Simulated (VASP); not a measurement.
Set up this calculation in VASP 6.6.1, as the native input.

- Task: single point
- Functional: r2SCAN
- Potentials or basis: VASP PAW PBE potentials, release 64 (Yb)
- Cutoff: 520 eV
- k mesh: 10 × 10 × 10
- Occupations: fermi-dirac, width 1 eV
- Spin: no spin polarisation
- Dipole correction: no
- Further INCAR settings: ALGO = Normal; EDIFF = 1e-07; NBANDS = 18

Crystal: Yb.

```xyz
1
Lattice="0.0000 2.6097 2.6097 2.6097 0.0000 2.6097 2.6097 2.6097 0.0000" Properties=species:S:1:pos:R:3 pbc="T T T"
Yb    0.0000    0.0000    0.0000
```

One way to write it, as run:

POSCAR

```
Yb
1.0
    0.0000000000      2.6096620394      2.6096620394
    2.6096620394      0.0000000000      2.6096620394
    2.6096620394      2.6096620394      0.0000000000
Yb
1
Direct
    0.0000000000      0.0000000000      0.0000000000
```

INCAR.step1

```
SYSTEM = Yb
PREC = Accurate
ENCUT = 520
ISMEAR = -1
SIGMA = 1.0
LREAL = .False.
LASPH = .True.
NELM = 80
NBANDS = 18
GGA = PE
ALGO = Normal
EDIFF = 1E-4
LWAVE = .True.
LCHARG = .False.
```

INCAR.step2

```
SYSTEM = Yb
PREC = Accurate
ENCUT = 520
EDIFF = 1E-7
ISMEAR = -1
SIGMA = 1.0
LREAL = .False.
LASPH = .True.
NELM = 80
ALGO = Normal
ISIF = 2
LWAVE = .False.
LCHARG = .False.
METAGGA = R2SCAN
LMIXTAU = .True.
NBANDS = 18
ISTART = 1
```

KPOINTS

```
regular mesh
0
Gamma
  10 10 10
  0 0 0
```

Potentials or basis: VASP PAW PBE potentials, release 64 (Yb).

The run is started by

```sh
$ cat potpaw_PBE.64/Yb/POTCAR > POTCAR
$ cp INCAR.step1 INCAR
$ mpirun -np 1 vasp_std > vasp.out
$ cp INCAR.step2 INCAR
$ mpirun -np 1 vasp_std > vasp.out
```

Results of the run:

```json
{
  "Pressure": "0.3 GPa",
  "Band gap on the k mesh": "zero (bands 12 and 13 overlap by 0.01 eV)"
}
```

Caveat: so wide a smearing shifts energies and pressures; the PAW data sets were made with another functional, which shifts forces and pressure a little; spin-orbit coupling is left out, which moves the levels of the heavy elements.

Wall time 100 s on 1 thread of Intel(R) Xeon(R) 6975P-C (Granite Rapids) (shared host), peak memory 0.19 GiB.
